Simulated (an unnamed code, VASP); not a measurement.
# LiF: VASP beside the unnamed code

INCAR

```
PREC = Accurate
ENCUT = 600
EDIFF = 1E-6
ISMEAR = 0
SIGMA = 0.1
LREAL = F
LASPH = T
NELM = 100
ALGO = Normal
ISIF = 3
LWAVE = F
LCHARG = F
GGA = PE
IBRION = 2
NSW = 80
EDIFFG = -0.025
```

Contents of KPOINTS:

```
regular mesh
0
Gamma
  4 4 4
```

The input POSCAR:

```
LiF
1.0
    0.0380219806     -0.0134942663      3.9876270240
   -3.4330482449      3.3564004953      1.9515896128
   -3.3340516517     -3.2708981685      1.9737100340
Li F
4 4
Direct
    0.6441680514      0.2192312684      0.5069719948
    0.1666968026      0.4948424637      0.1888205004
    0.9047291622      0.4197419985      0.7816102672
    0.2845551580      0.7721008877      0.5266645507
    0.1421061414      0.2588628041      0.5159432441
    0.8077659954      0.7701404010      0.4590509933
    0.7151536318      0.5401461249      0.1972491781
    0.3348250572      0.5249340517      0.8236892714
```

Input for the unnamed code:

```yaml
crystal:
  lattice:
    - [0.0380219806, -0.0134942663, 3.987627024]
    - [-3.4330482449, 3.3564004953, 1.9515896128]
    - [-3.3340516517, -3.2708981685, 1.973710034]
  atoms:
    - { symbol: Li, position: [0.6441680514, 0.2192312684, 0.5069719948] }
    - { symbol: Li, position: [0.1666968026, 0.4948424637, 0.1888205004] }
    - { symbol: Li, position: [0.9047291622, 0.4197419985, 0.7816102672] }
    - { symbol: Li, position: [0.284555158, 0.7721008877, 0.5266645507] }
    - { symbol: F, position: [0.1421061414, 0.2588628041, 0.5159432441] }
    - { symbol: F, position: [0.8077659954, 0.770140401, 0.4590509933] }
    - { symbol: F, position: [0.7151536318, 0.5401461249, 0.1972491781] }
    - { symbol: F, position: [0.3348250572, 0.5249340517, 0.8236892714] }
basis:
  ecutwfc: 420
kpoints:
  mp_grid: { grid: [4, 4, 4] }
hamiltonian:
  xc: pbe
scf:
  occupations: { method: gaussian, width: 0.1 }
  lower_state_search: "off"
output:
  forces: true
  stress: true
  eigenvalues: true
relax:
  adjacent_minimum: "off"
  f_tol: 0.025
  max_steps: 60
  cell: { stress_tol: 0.25 }
```

Change from the starting cell: cell x1, atoms moved at random (sigma 0.15 Å) and cell strained at random (1.5 %), then relaxed without symmetry.

Alike in both runs: task relaxation of cell and atoms; functional PBE; k mesh 4 × 4 × 4; occupations gaussian, width 0.1 eV; no spin polarisation.

|  | VASP | unnamed code |
| --- | --- | --- |
| version | VASP 6.6.1 | unnamed code |
| potentials or method | VASP PAW PBE potentials, release 64 (Li_sv, F) | scalar-relativistic, plane waves, PAW |
| plane-wave cutoff (eV) | 600 | 420 |
| valence electrons in the cell | 40 | 40 |

```tsv
	VASP	unnamed code	unnamed code less VASP
gap on the k mesh at the Fermi level, each at its own relaxed structure (eV)	6.94	6.92	-0.028
relaxed volume (Å³/atom)	10.92	11.07	+0.151
relaxed length of the cell vector where the two differ most in proportion (Å)	5.078	5.108	+0.0292
```

The k mesh is coarse, so the values compare programs but aren't converged. Noted on VASP's run: the cutoff is under 1.25 times that of the potentials, so the pressure is a little rough.

Cost of the runs:

|  | VASP | unnamed code |
| --- | --- | --- |
| wall time | not given | 51 s |
| run on | 1 core | 1 thread |
| processor | Intel Xeon 6975P-C (Granite Rapids) | Arm Neoverse V1 |
| launch command | `mpirun -np 1 vasp_std > vasp.out` | `dft run input.yaml --threads 1 --pin off --max-ram 2560MiB --backend cpu --events-out ev --progress --plain --runs-dir out` |

Each time is that of a single run on a shared host, so it is rough. The unnamed code's time covers its whole relaxation, of 6 steps. The unnamed code was a development build. These times show the scale of the cost.
